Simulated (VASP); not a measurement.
# Ge (Fd-3m) in VASP: further runs

The runs below take Ge through single point, relaxation of cell and atoms, with PBE.

All numbers are computed with VASP 6.6.1; they aren't measurements. Logs are shortened: lines on timing, memory, paths and dates and some standing lists are left out, and cuts for length are marked.

### Step 1. The cell of the first run

It takes space group Fd-3m (No. 227, cubic). The conventional cell has a = 5.761 Å, b = 5.761 Å, c = 5.761 Å, α = 90.00°, β = 90.00°, γ = 90.00°. Within 3.3 Å of Ge (site symmetry -43m) lie 4 Ge at 2.49 Å.

### Step 2. Single point, PBE

INCAR reads:

```
ALGO = Normal
EDIFF = 1E-7
ENCUT = 520
GGA = PE
ISIF = 2
ISMEAR = 0
LASPH = T
LCHARG = F
LREAL = F
LWAVE = F
NBANDS = 21
NELM = 80
PREC = Accurate
SIGMA = 0.1
```

KPOINTS reads:

```
k-points
0
Gamma
  12 12 12
```

POSCAR reads:

```
Ge
1.0
    0.0000000000      2.8803343760      2.8803343760
    2.8803343760      0.0000000000      2.8803343760
    2.8803343760      2.8803343760      0.0000000000
Ge
2
Direct
    0.2500000000      0.2500000000      0.2500000000
    0.0000000000      0.0000000000      0.0000000000
```

Potentials or basis: VASP PAW PBE potentials, release 64 (Ge_d).

Command:

```console
$ cat potpaw_PBE.64/Ge_d/POTCAR > POTCAR
$ mpirun -np 1 vasp_std > vasp.out
```

OUTCAR:

```text
EDIFF = 1E-7
   ENCUT = 520
   GGA = PE
   ISIF = 2
   ISMEAR = 0
   LASPH = T
   LREAL = F
   NELM = 80
   PREC = Accurate

 ion  position               nearest neighbor table
   1  0.250  0.250  0.250-   2 2.49   2 2.49   2 2.49   2 2.49
   2  0.000  0.000  0.000-   1 2.49   1 2.49   1 2.49   1 2.49

  LATTYP: Found a face centered cubic cell.
 ALAT       =     5.7606687520

  Lattice vectors:

 A1 = (   0.0000000000,   2.8803343760,   2.8803343760)
 A2 = (   2.8803343760,   0.0000000000,   2.8803343760)
 A3 = (   2.8803343760,   2.8803343760,   0.0000000000)

Analysis of symmetry for initial positions (statically):
=====================================================================
 Subroutine PRICEL returns:
 Original cell was already a primitive cell.

 Routine SETGRP: Setting up the symmetry group for a
 face centered cubic supercell.

 Subroutine GETGRP returns: Found 48 space group operations
 (whereof 24 operations were pure point group operations)
 out of a pool of 48 trial point group operations.

The static configuration has the point symmetry T_d .
 The point group associated with its full space group is O_h .

Analysis of symmetry for dynamics (positions and initial velocities):
=====================================================================
 Subroutine PRICEL returns:
 Original cell was already a primitive cell.

 Routine SETGRP: Setting up the symmetry group for a
 face centered cubic supercell.

 Subroutine GETGRP returns: Found 48 space group operations
 (whereof 24 operations were pure point group operations)
 out of a pool of 48 trial point group operations.

The dynamic configuration has the point symmetry T_d .
 The point group associated with its full space group is O_h .

 Subroutine INISYM returns: Found 48 space group operations
 (whereof 24 operations are pure point group operations),
 and found     1 'primitive' translations

----------------------------------------------------------------------------------------

                                     Primitive cell

  volume of cell :      47.7924

  direct lattice vectors                    reciprocal lattice vectors
     0.000000000  2.880334376  2.880334376    -0.173590957  0.173590957  0.173590957
     2.880334376  0.000000000  2.880334376     0.173590957 -0.173590957  0.173590957
     2.880334376  2.880334376  0.000000000     0.173590957  0.173590957 -0.173590957

  length of vectors
     4.073407939  4.073407939  4.073407939     0.300668357  0.300668357  0.300668357

  position of ions in fractional coordinates (direct lattice)
     0.250000000  0.250000000  0.250000000
[... 77 lines left out ...]
   NELM   =     80;   NELMIN=  2; NELMDL= -5     # of ELM steps
   EDIFF  = 0.1E-06   stopping-criterion for ELM
   LREAL  =      F    real-space projection
   EDIFFG = 0.1E-05   stopping-criterion for IOM
   NSW    =      0    number of steps for IOM
   IBRION =     -1    ionic relax: 0-MD 1-quasi-New 2-CG
   NFREE  =      0    steps in history (QN), initial steepest desc. (CG)
   ISIF   =      2    stress and relaxation
   ISYM   =      2    0-nonsym 1-usesym 2-fastsym
   POTIM  = 0.5000    time-step for ionic-motion
   TEBEG  =    0.0;   TEEND  =   0.0 temperature during run
   PSTRESS=    0.0 pullay stress
   NELECT =      28.0000    total number of electrons
   NUPDOWN=      -1.0000    fix difference up-down
   EMIN   =  10.00;   EMAX   =-10.00  energy-range for DOS
   EFERMI =   0.00;   METHOD = LEGACY
   ISMEAR =     0;   SIGMA  =   0.10  broadening in eV -4-tet -1-fermi 0-gaus
   EFERMI_NEDOS =   21; number of points for ismear=-14 and -15
   IALGO  =     38    algorithm
   IMIX   =      4    mixing-type and parameters
     AMIX     =   0.40;   BMIX     =  1.00
     AMIX_MAG =   1.60;   BMIX_MAG =  1.00
  volume/ion in A,a.u.               =      23.90       161.26
  Fermi-wavevector in a.u.,A,eV,Ry     =   1.369855  2.588651 25.531370  1.876503
  Thomas-Fermi vector in A             =   2.495693
   LORBIT       =      0    0 simple, 1 ext, 2 COOP (PROOUT), +10 PAW based schemes
   GGA     = PE    functional components
   LHFCALC =     F    Hartree Fock is set to
   AEXX    =    0.0000 exact exchange contribution
   IVDW    =     0    specifies the selected vdW correction
   LEPSILON=     F    determine dielectric tensor
   LRPA    =     F    only Hartree local field effects (RPA)
 non-spin polarized calculation
 Gauss-broadening in eV      SIGMA  =   0.10
  energy-cutoff  :      520.00
  volume of cell :       47.79
 maximum number of plane-waves:      1305
   NGX = 15   NGY = 15   NGZ = 15

 number of electron      27.9999979 magnetization

 Free energy of the ion-electron system (eV)
  ---------------------------------------------------
  ext. energy  EPLUGINS =         0.00000000
  ---------------------------------------------------
  free energy    TOTEN  =        -9.03611823 eV

  energy without entropy =       -9.03567735  energy(sigma->0) =       -9.03589779

 E-fermi :   4.4593     XC(G=0):  -9.6711

 val. band max:        4.3252150600   @ k =   0.0833   0.0000   0.0000
 cond. band min:       4.4796324205   @ k =   0.0000   0.0000   0.0000
 fundamental gap:      0.1544173605
 Fermi energy:         4.4593408797

 k-point     1 :       0.0000    0.0000    0.0000
  band No.  band energies     occupation
      1     -20.2667      2.00000
      2     -20.2667      2.00000
      3     -20.2667      2.00000
      4     -20.2345      2.00000
      5     -20.2345      2.00000
      6     -20.0514      2.00000
[... 565 lines left out ...]
     20      13.9769      0.00000
     21      14.5907      0.00000

 [... further k-points ...]

------------------------ aborting loop because EDIFF is reached ----------------------------------------

  FORCE on cell =-STRESS in cart. coord.  units (eV):
  Direction    XX          YY          ZZ          XY          YZ          ZX
  --------------------------------------------------------------------------------------
  -------------------------------------------------------------------------------------
  Total       -0.0079472     -0.0079472     -0.0079472      0.0000000      0.0000000      0.0000000
  in kB       -0.2664191     -0.2664191     -0.2664191      0.0000000      0.0000000      0.0000000
  external PRESSURE =      -0.2664191 kB  Pullay stress =       0.0000000 kB

 VOLUME and BASIS-vectors are now :
 -----------------------------------------------------------------------------
  energy-cutoff  :      520.00
  volume of cell :       47.79
      direct lattice vectors                 reciprocal lattice vectors
     0.000000000  2.880334376  2.880334376    -0.173590957  0.173590957  0.173590957
     2.880334376  0.000000000  2.880334376     0.173590957 -0.173590957  0.173590957
     2.880334376  2.880334376  0.000000000     0.173590957  0.173590957 -0.173590957

 POSITION                                       TOTAL-FORCE (eV/Angst)
 -----------------------------------------------------------------------------------
      1.44017      1.44017      1.44017         0.000000      0.000000      0.000000
      0.00000      0.00000      0.00000        -0.000000     -0.000000     -0.000000
 -----------------------------------------------------------------------------------
    total drift:                                0.000000      0.000000      0.000000

  FREE ENERGIE OF THE ION-ELECTRON SYSTEM (eV)
  ---------------------------------------------------
  free  energy   TOTEN  =        -9.0361182262 eV

  energy  without entropy=       -9.0356773492  energy(sigma->0) =       -9.03589779
```

It took 61 s on 1 thread of Intel Xeon Platinum 8259CL at 2.50GHz (Skylake/Cascade Lake), shared host; peak memory 0.2 GiB.

Results:

```yaml
Free_energy: -9.0361 eV
Pressure: 0.0 GPa
Band_gap_on_the_k_mesh: zero (filled and empty bands touch)
```

Levels at points of the mesh, in eV from the Fermi level:
```csv
k point,band 10,band 11,band 12,band 13,band 14,band 15,band 16,band 17,band 18,band 19
"(0.00, 0.00, 0.00)",-24.50,-12.35,-0.43,0.02,0.02,0.02,2.55,2.55,2.55,6.32
"(0.50, 0.00, 0.00)",-24.48,-10.39,-7.34,-1.30,-1.30,0.05,3.74,3.74,7.12,10.25
"(0.50, 0.50, 0.00)",-24.46,-8.67,-8.67,-2.87,-2.87,0.84,0.84,9.09,9.09,11.10
```

### Step 3. Relaxation of cell and atoms, PBE

INCAR reads:

```
SYSTEM = Ge
PREC = Accurate
ENCUT = 600
EDIFF = 1E-6
ISMEAR = 0
SIGMA = 0.1
LREAL = .FALSE.
LASPH = .TRUE.
NELM = 60
ALGO = Normal
ISIF = 3
LWAVE = .FALSE.
LCHARG = .FALSE.
GGA = PE
IBRION = 2
NSW = 80
EDIFFG = -0.01
```

KPOINTS reads:

```
Automatic mesh
0
G
  12 12 12
  0 0 0
```

POSCAR reads:

```
Ge
1.0
    0.0000000000      2.8789096936      2.8789096936
    2.8789096936      0.0000000000      2.8789096936
    2.8789096936      2.8789096936      0.0000000000
Ge
2
Direct
    0.2500000000      0.2500000000      0.2500000000
    0.0000000000      0.0000000000      0.0000000000
```

Potentials or basis: VASP PAW PBE potentials, release 64 (Ge_d).

Command:

```console
$ cat potpaw_PBE.64/Ge_d/POTCAR > POTCAR
$ mpirun -np 1 vasp_std > vasp.out
```

Run time: 61 s. Hardware: 1 thread of Intel Xeon Platinum 8259CL at 2.50GHz (Skylake/Cascade Lake), shared host; peak memory 0.23 GiB.

It converged, with:

| Quantity | Value |
| --- | --- |
| Free energy | -9.0363 eV |
| Pressure after relaxing | 0.1 GPa |
| Band gap on the k mesh | zero (filled and empty bands touch) |

Final structure:
```yaml
crystal:
  lattice:
    - [0.00000, 2.87891, 2.87891]
    - [2.87891, 0.00000, 2.87891]
    - [2.87891, 2.87891, 0.00000]
  atoms:
    - { symbol: Ge, position: [0.25000, 0.25000, 0.25000] }
    - { symbol: Ge, position: [0.00000, 0.00000, 0.00000] }
```

Levels at points of the mesh, in eV from the Fermi level:
| k point | band 10 | band 11 | band 12 | band 13 | band 14 | band 15 | band 16 | band 17 | band 18 |
| --- | --- | --- | --- | --- | --- | --- | --- | --- | --- |
| (0.00, 0.00, 0.00) | -24.50 | -12.36 | -0.42 | 0.02 | 0.02 | 0.02 | 2.55 | 2.55 | 2.55 |
| (0.50, 0.00, 0.00) | -24.48 | -10.40 | -7.35 | -1.31 | -1.31 | 0.05 | 3.74 | 3.74 | 7.12 |
| (0.50, 0.50, 0.00) | -24.47 | -8.68 | -8.68 | -2.88 | -2.88 | 0.84 | 0.84 | 9.10 | 9.10 |

Caveat: the relaxation stopped at its first step, so nothing moved.
